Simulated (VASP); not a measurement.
# PtS2 (P1) in VASP: single point with PBE+D3(BJ)

Aim: the single point of PtS2 with PBE+D3(BJ).

Everything below comes from runs of VASP 6.6.1. Logs are shortened: lines on timing, memory, paths and dates and some standing lists are left out, and cuts for length are marked.

## (1) The cell of the first run

The typed cell holds 3 atoms: a = 3.583 Å, b = 3.583 Å, c = 4.663 Å, α = 90.00°, β = 90.00°, γ = 120.00°.

## (2) Single point, PBE+D3(BJ) (atoms displaced along several vibrational modes)

File INCAR:

```
SYSTEM = PtS2
  PREC = Accurate
  ENCUT = 500
  EDIFF = 1E-6
  ISMEAR = 0
  SIGMA = 0.03
  LREAL = .False.
  LASPH = .True.
  NELM = 120
  ALGO = Normal
  ISIF = 2
  LWAVE = .False.
  LCHARG = .True.
  GGA = PE
  IVDW = 12
  LELF = .True.
  LVHAR = .True.
  NBANDS = 18
  GGA_COMPAT = .False.
```

File KPOINTS:

```
Automatic mesh
0
Gamma
  12 12 8
  0 0 0
```

File POSCAR:

```
PtS2
1.0
    3.5832742325      0.0000000000      0.0000000000
   -1.7916371163      3.1032065141      0.0000000000
    0.0000000000      0.0000000000      4.6628322088
Pt S
1 2
Direct
    0.0011924362      0.0000000000      0.0000000000
    0.3009048915      0.6666666667      0.2587415406
    0.6918391749      0.3333333333      0.7412584594
```

Potentials or basis: VASP PAW PBE potentials, release 64 (Pt, S).

Started as:

```console
$ cat potpaw_PBE.64/Pt/POTCAR potpaw_PBE.64/S/POTCAR > POTCAR
$ mpirun -np 1 vasp_std > vasp.out
```

OUTCAR:

```text
SYSTEM = PtS2
   PREC = Accurate
   ENCUT = 500
   EDIFF = 1E-6
   ISMEAR = 0
   LREAL = .False.
   LASPH = .True.
   NELM = 120
   ISIF = 2
   GGA = PE
   IVDW = 12
 IVDW          = 12

 ion  position               nearest neighbor table
   1  0.001  0.000  0.000-   2 2.31   3 2.33   3 2.40   2 2.40   3 2.46   2 2.49
   2  0.301  0.667  0.259-   1 2.31   1 2.40   1 2.49
   3  0.692  0.333  0.741-   1 2.33   1 2.40   1 2.46

  LATTYP: Found a hexagonal cell.
 ALAT       =     3.5832742325
 C/A-ratio  =     1.3012769624

  Lattice vectors:

 A1 = (   3.5832742325,   0.0000000000,   0.0000000000)
 A2 = (  -1.7916371163,   3.1032065141,   0.0000000000)
 A3 = (   0.0000000000,   0.0000000000,   4.6628322088)

Analysis of symmetry for initial positions (statically):
=====================================================================
 Subroutine PRICEL returns:
 Original cell was already a primitive cell.

 Routine SETGRP: Setting up the symmetry group for a
 hexagonal supercell.

 Subroutine GETGRP returns: Found  1 space group operations
 (whereof  1 operations were pure point group operations)
 out of a pool of 24 trial point group operations.

The static configuration has the point symmetry C_1 .

Analysis of symmetry for dynamics (positions and initial velocities):
=====================================================================
 Subroutine PRICEL returns:
 Original cell was already a primitive cell.

 Routine SETGRP: Setting up the symmetry group for a
 hexagonal supercell.

 Subroutine GETGRP returns: Found  1 space group operations
 (whereof  1 operations were pure point group operations)
 out of a pool of 24 trial point group operations.

The dynamic configuration has the point symmetry C_1 .

 Subroutine INISYM returns: Found  1 space group operations
 (whereof  1 operations are pure point group operations),
 and found     1 'primitive' translations

----------------------------------------------------------------------------------------

                                     Primitive cell

  volume of cell :      51.8490

  direct lattice vectors                    reciprocal lattice vectors
     3.583274232  0.000000000  0.000000000     0.279074370  0.161123663  0.000000000
    -1.791637116  3.103206514  0.000000000     0.000000000  0.322247326  0.000000000
     0.000000000  0.000000000  4.662832209     0.000000000  0.000000000  0.214461931

  length of vectors
     3.583274232  3.583274233  4.662832209     0.322247326  0.322247326  0.214461931

  position of ions in fractional coordinates (direct lattice)
     0.001192436  0.000000000  0.000000000
     0.300904891  0.666666667  0.258741541
     0.691839175  0.333333333  0.741258459

  ion indices of the primitive-cell ions
   primitive index   ion index
                 1           1
                 2           2
                 3           3

----------------------------------------------------------------------------------------

 KPOINTS: Automatic mesh

Automatic generation of k-mesh.
 Grid dimensions read from file:
 generate k-points for:   12   12    8

 Generating k-lattice:

  Cartesian coordinates                     Fractional coordinates (reciprocal lattice)
     0.023256198  0.013426972  0.000000000     0.083333333  0.000000000  0.000000000
     0.000000000  0.026853944  0.000000000     0.000000000  0.083333333  0.000000000
     0.000000000  0.000000000  0.026807741     0.000000000  0.000000000  0.125000000

  Length of vectors
     0.026853944  0.026853944  0.026807741

  Shift w.r.t. Gamma in fractional coordinates (k-lattice)
     0.000000000  0.000000000  0.000000000

 Subroutine IBZKPT returns following result:
 ===========================================

 Found    580 irreducible k-points:

 Following reciprocal coordinates:
            Coordinates               Weight
  0.000000  0.000000  0.000000      1.000000
  0.083333  0.000000  0.000000      2.000000
  0.000000  0.083333  0.000000      2.000000
 -0.083333  0.083333  0.000000      2.000000
  0.166667  0.000000  0.000000      2.000000
  0.000000  0.166667  0.000000      2.000000
[... 16 lines left out ...]
  0.166667  0.083333  0.000000      2.000000
 -0.083333  0.250000  0.000000      2.000000
 [... further k-points ...]
   k-points           NKPTS =    580   k-points in BZ     NKDIM =    580   number of bands    NBANDS=     18
   number of dos      NEDOS =    301   number of ions     NIONS =      3
   total plane-waves  NPLWV =  28224
   dimension x,y,z NGX =    28 NGY =   28 NGZ =   36
   dimension x,y,z NGXF=    56 NGYF=   56 NGZF=   72
   ions per type =               1   2
   NGX,Y,Z   is equivalent  to a cutoff of  12.99, 12.99, 12.84 a.u.
   NGXF,Y,Z  is equivalent  to a cutoff of  25.98, 25.98, 25.67 a.u.
 SYSTEM =  PtS2
   PREC   = accura    normal or accurate (medium, high low for compatibility)
   ISTART =      0    job   : 0-new  1-cont  2-samecut
   ICHARG =      2    charge: 1-file 2-atom 10-const
   ISPIN  =      1    spin polarized calculation?
   LNONCOLLINEAR =      F non collinear calculations
   LSORBIT =      F    spin-orbit coupling
   LASPH  =      T    aspherical Exc in radial PAW
   ENCUT  =  500.0 eV  36.75 Ry    6.06 a.u.   6.53  6.53  8.50*2*pi/ulx,y,z
   NELM   =    120;   NELMIN=  2; NELMDL= -5     # of ELM steps
   EDIFF  = 0.1E-05   stopping-criterion for ELM
   LREAL  =      F    real-space projection
   EDIFFG = 0.1E-04   stopping-criterion for IOM
   NSW    =      0    number of steps for IOM
   IBRION =     -1    ionic relax: 0-MD 1-quasi-New 2-CG
   NFREE  =      0    steps in history (QN), initial steepest desc. (CG)
   ISIF   =      2    stress and relaxation
   ISYM   =      2    0-nonsym 1-usesym 2-fastsym
   POTIM  = 0.5000    time-step for ionic-motion
   TEBEG  =    0.0;   TEEND  =   0.0 temperature during run
   PSTRESS=    0.0 pullay stress
   NELECT =      22.0000    total number of electrons
   NUPDOWN=      -1.0000    fix difference up-down
   EMIN   =  10.00;   EMAX   =-10.00  energy-range for DOS
   EFERMI =   0.00;   METHOD = LEGACY
   ISMEAR =     0;   SIGMA  =   0.03  broadening in eV -4-tet -1-fermi 0-gaus
   EFERMI_NEDOS =   21; number of points for ismear=-14 and -15
   IALGO  =     38    algorithm
   IMIX   =      4    mixing-type and parameters
     AMIX     =   0.40;   BMIX     =  1.00
     AMIX_MAG =   1.60;   BMIX_MAG =  1.00
  volume/ion in A,a.u.               =      17.28       116.63
  Fermi-wavevector in a.u.,A,eV,Ry     =   1.230181  2.324704 20.590301  1.513344
  Thomas-Fermi vector in A             =   2.365039
   LORBIT       =      0    0 simple, 1 ext, 2 COOP (PROOUT), +10 PAW based schemes
   GGA     = PE    functional components
   LHFCALC =     F    Hartree Fock is set to
   AEXX    =    0.0000 exact exchange contribution
   IVDW    =    12    specifies the selected vdW correction
   LEPSILON=     F    determine dielectric tensor
   LRPA    =     F    only Hartree local field effects (RPA)
 non-spin polarized calculation
 Gauss-broadening in eV      SIGMA  =   0.03
  energy-cutoff  :      500.00
  volume of cell :       51.85
 maximum number of plane-waves:      1350
 NGX is ok and might be reduce to    28

 number of electron      21.9999997 magnetization

 Free energy of the ion-electron system (eV)
  ---------------------------------------------------
  ext. energy  EPLUGINS =         0.00000000
  ---------------------------------------------------
  free energy    TOTEN  =       -15.20641463 eV

  energy without entropy =      -15.20638256  energy(sigma->0) =      -15.20639860

 E-fermi :   7.8961     XC(G=0): -11.0391

 val. band max:        7.8289926646   @ k =   0.0833  -0.0833   0.1250
 cond. band min:       7.8967769123   @ k =  -0.3333  -0.0000   0.2500
 fundamental gap:      0.0677842477
 Fermi energy:         7.8961483459

 k-point     1 :       0.0000    0.0000    0.0000
  band No.  band energies     occupation
      1      -8.0267      2.00000
      2      -4.5653      2.00000
      3       0.2639      2.00000
      4       0.7741      2.00000
      5       1.0176      2.00000
      6       3.6717      2.00000
[... 10 lines left out ...]
     17      15.8426      0.00000
     18      19.7945      0.00000

 k-point     2 :       0.0833    0.0000    0.0000
  band No.  band energies     occupation
      1      -7.9433      2.00000
      2      -4.6229      2.00000
      3       0.3478      2.00000
      4       0.8233      2.00000
      5       1.0991      2.00000
      6       3.6168      2.00000
[... 10 lines left out ...]
     17      16.0432      0.00000
     18      18.8558      0.00000

 k-point     3 :       0.0000    0.0833    0.0000
  band No.  band energies     occupation
      1      -7.9399      2.00000
      2      -4.6298      2.00000
      3       0.3593      2.00000
      4       0.8688      2.00000
      5       1.0773      2.00000
      6       3.5689      2.00000
[... 10 lines left out ...]
     17      15.9025      0.00000
     18      18.5041      0.00000

 k-point     4 :      -0.0833    0.0833    0.0000
  band No.  band energies     occupation
      1      -7.9379      2.00000
      2      -4.6345      2.00000
      3       0.3717      2.00000
      4       0.8831      2.00000
      5       1.0873      2.00000
      6       3.5211      2.00000
[... 375 lines left out ...]
      4       0.9800      2.00000
      5       1.2582      2.00000
      6       3.3470      2.00000
[... 10 lines left out ...]
     17      16.2587      0.00000
     18      17.6770      0.00000

 k-point    23 :       0.1667    0.0833    0.0000
  band No.  band energies     occupation
      1      -7.4714      2.00000
      2      -4.9139      2.00000
      3       0.7561      2.00000
      4       1.1213      2.00000
      5       1.4939      2.00000
      6       3.0380      2.00000
[... 10 lines left out ...]
     17      16.8517      0.00000
     18      17.1026      0.00000

 k-point    24 :      -0.0833    0.2500    0.0000
  band No.  band energies     occupation
      1      -7.4394      2.00000
      2      -4.9577      2.00000
      3       0.9426      2.00000
      4       1.3199      2.00000
      5       1.5128      2.00000
      6       2.7110      2.00000
[... 10 lines left out ...]
     17      16.3803      0.00000
     18      17.1163      0.00000

 [... further k-points ...]

------------------------ aborting loop because EDIFF is reached ----------------------------------------

 Edisp (eV)   -1.35403

 E8    (eV) :    -0.5436

  FORCE on cell =-STRESS in cart. coord.  units (eV):
  Direction    XX          YY          ZZ          XY          YZ          ZX
  --------------------------------------------------------------------------------------
  -------------------------------------------------------------------------------------
  Total       0.33636     0.01972     0.29438    -1.01018    -0.29439     2.03110
  in kB      10.39377     0.60923     9.09643   -31.21528    -9.09695    62.76266
  external pressure =        6.70 kB  Pullay stress =        0.00 kB

 VOLUME and BASIS-vectors are now :
 -----------------------------------------------------------------------------
  energy-cutoff  :      500.00
  volume of cell :       51.85
      direct lattice vectors                 reciprocal lattice vectors
     3.583274232  0.000000000  0.000000000     0.279074370  0.161123663  0.000000000
    -1.791637116  3.103206514  0.000000000     0.000000000  0.322247326  0.000000000
     0.000000000  0.000000000  4.662832209     0.000000000  0.000000000  0.214461931

 POSITION                                       TOTAL-FORCE (eV/Angst)
 -----------------------------------------------------------------------------------
      0.00427      0.00000      0.00000        -0.282819      0.055611     -0.064829
     -0.11620      2.06880      1.20647         1.177644     -0.154064      0.174574
      1.88184      1.03440      3.45636        -0.894825      0.098453     -0.109745
 -----------------------------------------------------------------------------------
    total drift:                                0.000053     -0.000002      0.000014

  FREE ENERGIE OF THE ION-ELECTRON SYSTEM (eV)
  ---------------------------------------------------
  free  energy   TOTEN  =       -16.5604460998 eV

  energy  without entropy=      -16.5604140382  energy(sigma->0) =      -16.56043007
```

It took 17 min on 1 thread of Oxide Virtual Turin-like, shared host; peak memory 0.54 GiB.

What came out:

| Item | Value |
| --- | --- |
| Free energy | -16.5604 eV |
| Pressure | 0.7 GPa |
| Largest force | 1.200 eV/Å |
| Band gap on the k mesh | zero (bands 11 and 12 overlap by 0.13 eV) |
| Dispersion energy per atom | -0.451 eV |

Forces on the atoms (eV/Å):
```
Pt  -0.283  0.056 -0.065
S    1.178 -0.154  0.175
S   -0.895  0.098 -0.110
```

Caveat: the cell differs from its parent crystal (atoms displaced along several vibrational modes); spin-orbit coupling is left out, which moves the levels of the heavy elements; forces of over 1 eV/Å act on the atoms, so gaps and moduli don't describe the material at rest.

The gap in the log of VASP goes by the Fermi energy; the results here count the filled bands.